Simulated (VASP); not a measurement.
Wanted: the native input for a VASP 6.6.1 run.

```
Task                   : single point
Functional             : PBE
Dispersion             : D3(BJ)
Potentials or basis    : VASP PAW PBE potentials, release 64 (S, Zr_sv, H)
Cutoff                 : 400 eV
k mesh                 : 6 × 6 × 1
Occupations            : gaussian, width 0.05 eV
Spin                   : no spin polarisation
Dipole correction      : yes
Further INCAR settings : ALGO = Normal; EDIFF = 1e-06; NBANDS = 62; NELMDL = -8
```

The structure of Zr2HS4 lies in POSCAR:

```
Zr2HS4
1.0
    7.2976778227      0.0000000000      0.0000000000
   -3.6488389114      6.3199743831      0.0000000000
    0.0000000000      0.0000000000     20.9171506047
S Zr H
8 4 2
Direct
    0.3333333333      0.1666666667      0.1912306354
    0.3333333333      0.6666666667      0.1912306354
    0.8333333333      0.1666666667      0.1912306354
    0.8333333333      0.6666666667      0.1912306354
    0.1666666667      0.3333333333      0.3306927762
    0.1666666667      0.8333333333      0.3306927762
    0.6666666667      0.3333333333      0.3306927762
    0.6666666667      0.8333333333      0.3306927762
    0.0000000000      0.0000000000      0.2609617058
    0.0000000000      0.5000000000      0.2609617058
    0.5000000000      0.0000000000      0.2609617058
    0.5000000000      0.5000000000      0.2609617058
    0.3076212038      0.6923787962      0.4134000260
    0.3590454629      0.6409545371      0.4134000260
```

One way to write it, as run:

INCAR

```
  PREC = Accurate
  ENCUT = 400
  EDIFF = 1E-6
  ISMEAR = 0
  SIGMA = 0.05
  LREAL = F
  LASPH = T
  NELM = 120
  ALGO = Normal
  ISIF = 2
  LWAVE = F
  LCHARG = T
  LDIPOL = T
  IDIPOL = 3
  DIPOL = 0.5 0.5 0.283
  GGA = PE
  IVDW = 12
  LELF = T
  LVHAR = T
  LVACPOTAV = T
  NBANDS = 62
  GGA_COMPAT = F
  NELMDL = -8
```

KPOINTS

```
regular mesh
0
Gamma
  6 6 1
```

Potentials or basis: VASP PAW PBE potentials, release 64 (S, Zr_sv, H).

Command:

```console
$ cat potpaw_PBE.64/S/POTCAR potpaw_PBE.64/Zr_sv/POTCAR potpaw_PBE.64/H/POTCAR > POTCAR
$ mpirun -np 1 vasp_std > vasp.out
```

It gave:

| Quantity | Value |
| --- | --- |
| Largest force | 4.844 eV/Å |
| Band gap on the k mesh | 1.10 eV |
| Dispersion energy per atom | -0.219 eV |

It took 25 min on 1 thread of Oxide Virtual Turin-like Processor, with other jobs on the host, peak memory 0.85 GiB.
